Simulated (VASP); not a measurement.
Write the native input for VASP 6.6.1 that does the following.

| Quantity | Value |
| --- | --- |
| Task | single point |
| Functional | PBE |
| Potentials or basis | VASP PAW PBE potentials, release 64 (Co_sv) |
| Cutoff | 690 eV |
| k mesh | 6 × 6 × 4 |
| Occupations | gaussian, width 0.1 eV |
| Spin | no spin polarisation |
| Dipole correction | no |
| Further INCAR settings | ALGO = Normal; EDIFF = 1e-06; NBANDS = 42 |

The structure of Co lies in POSCAR:

```
Co
1.0
    2.1248718602     -1.2265718824     -0.0358487079
    2.1248718602      1.2265718824     -0.0358487079
   -1.2796610702      0.0000000000      7.9481841085
Co
4
Direct
   -0.1247532557     -0.1247532557      0.1247563973
    1.1247532557      1.1247532557      0.8752436027
    0.7082089347      0.7082089347      0.6255225273
    0.2917910653      0.2917910653      0.3744774727
```

The input as run:

INCAR

```
SYSTEM = Co
PREC = Accurate
ENCUT = 690
EDIFF = 1E-6
ISMEAR = 0
SIGMA = 0.1
LREAL = .FALSE.
LASPH = .TRUE.
NELM = 120
ALGO = Normal
ISIF = 2
LWAVE = .FALSE.
LCHARG = .FALSE.
GGA = PE
NBANDS = 42
GGA_COMPAT = .FALSE.
```

KPOINTS

```
Automatic mesh
0
G
  6 6 4
  0 0 0
```

Potentials or basis: VASP PAW PBE potentials, release 64 (Co_sv).

Command:

```bash
$ cat potpaw_PBE.64/Co_sv/POTCAR > POTCAR
$ mpirun -np 1 vasp_std > vasp.out
```

Results of the run:

```
Pressure               : -1.3 GPa
Largest force          : 0.003 eV/Å
Band gap on the k mesh : zero (bands 34 and 35 overlap by 1.08 eV)
```

Caveat: the k points lie up to 0.49 Å⁻¹ apart, too coarse for converged energies and pressures of a metal; the run has no spin polarisation.

Run time: 88 s on 1 thread of Intel(R) Xeon(R) 6975P-C (Granite Rapids), on a shared host, peak memory 0.23 GiB.
